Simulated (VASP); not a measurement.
Write the native input for VASP 6.6.1 that does the following.

```
Task                   : single point
Functional             : PBE
Dispersion             : D3(BJ)
Potentials or basis    : VASP PAW PBE potentials, release 64 (Ti_sv, Te)
Cutoff                 : 400 eV
k mesh                 : 12 × 12 × 1
Occupations            : gaussian, width 0.01 eV
Spin                   : no spin polarisation
Dipole correction      : yes
Further INCAR settings : ALGO = Normal; EDIFF = 1e-06; NBANDS = 19; NELMDL = -8
```

The structure of TiTe2 lies in POSCAR:

```
TiTe2
1.0
    3.3920000000      0.0000000000      0.0000000000
   -1.6960000000      2.9375581697      0.0000000000
    0.0000000000      0.0000000000     32.0000000000
Ti Te
1 2
Direct
    0.0000000000      0.0000000000      0.5000000000
    0.3333333333      0.6666666667      0.5540625000
    0.3333333333      0.6666666667      0.4459375000
```

One way to write it, as run:

INCAR

```
ALGO = Normal ; DIPOL = 0.5 0.5 0.500
EDIFF = 1E-6 ; ENCUT = 400
GGA = PE ; GGA_COMPAT = F
IDIPOL = 3 ; ISIF = 2
ISMEAR = 0 ; IVDW = 12
LASPH = T ; LCHARG = F
LDIPOL = T ; LREAL = F
LWAVE = F ; NBANDS = 19
NELM = 120 ; NELMDL = -8
PREC = Accurate ; SIGMA = 0.01
```

KPOINTS

```
k-points
0
Gamma
  12 12 1
```

Potentials or basis: VASP PAW PBE potentials, release 64 (Ti_sv, Te).

Run with:

```sh
$ cat potpaw_PBE.64/Ti_sv/POTCAR potpaw_PBE.64/Te/POTCAR > POTCAR
$ mpirun -np 1 vasp_std > vasp.out
```

Results of the run:

```json
{
  "Largest force": "2.307 eV/Å",
  "Band gap on the k mesh": "zero (bands 12 and 13 overlap by 0.33 eV)",
  "Dispersion energy per atom": "-0.426 eV"
}
```

Caveat: spin-orbit coupling is left out, which moves the levels of the heavy elements.

Wall time 2.7 min on 1 thread of Intel Xeon 8481C (shared host), peak memory 0.38 GiB.
